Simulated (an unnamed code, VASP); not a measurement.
Two plane-wave programs on PtSe2

```xyz
3
Lattice="3.7028 0.0000 0.0000 -1.8514 3.2067 0.0000 0.0000 0.0000 30.0621" Properties=species:S:1:pos:R:3 pbc="T T T"
Pt    0.0000    0.0000    9.0000
Se    0.0000    2.1378   10.3184
Se    1.8514    1.0689    7.6816
```

Alike in both runs: task single point; functional PBE; k mesh 12 × 12 × 1; occupations fermi-dirac, width 0.02 eV; no spin polarisation.

|  | VASP | unnamed code |
| --- | --- | --- |
| version | VASP 6.6.1 | unnamed code |
| potentials or method | VASP PAW PBE potentials, release 64 (Pt, Se) | plane waves, PAW |
| plane-wave cutoff (eV) | 520 | 420 |
| valence electrons in the cell | 22 | 50 |

|  | VASP | unnamed code | unnamed code less VASP |
| --- | --- | --- | --- |
| gap on the k mesh at the Fermi level (eV) | 1.38 | 1.39 | +0.011 |
| rms of the force components (eV/Å) | 0.082 | 0.083 | +0.0005 |

Atom by atom the forces differ by 0.001 eV/Å (rms over components). VASP's potentials hold 22 valence electrons a cell and the unnamed code's 50, so a difference there can come from the potentials and not from the codes.

Neither program's run includes spin-orbit coupling.

Run times:

|  | VASP | unnamed code |
| --- | --- | --- |
| wall time | not given | 7.6 s |
| run on | 1 core | 2 threads |
| processor | Intel Xeon Platinum 8259CL (Skylake/Cascade Lake) | AMD EPYC 7R13 (Zen 3) |
| launch command | `mpirun -np 1 vasp_std > vasp.out` | `dft run input.yaml --threads 2 --pin off --max-ram 29491MiB --backend cpu --events-out ev --progress --plain --runs-dir out` |

Each run was timed once on a host shared with other jobs, which can slow it. A run may also have computed things that aren't shown. The unnamed code was a development build. These times show the scale of the cost.
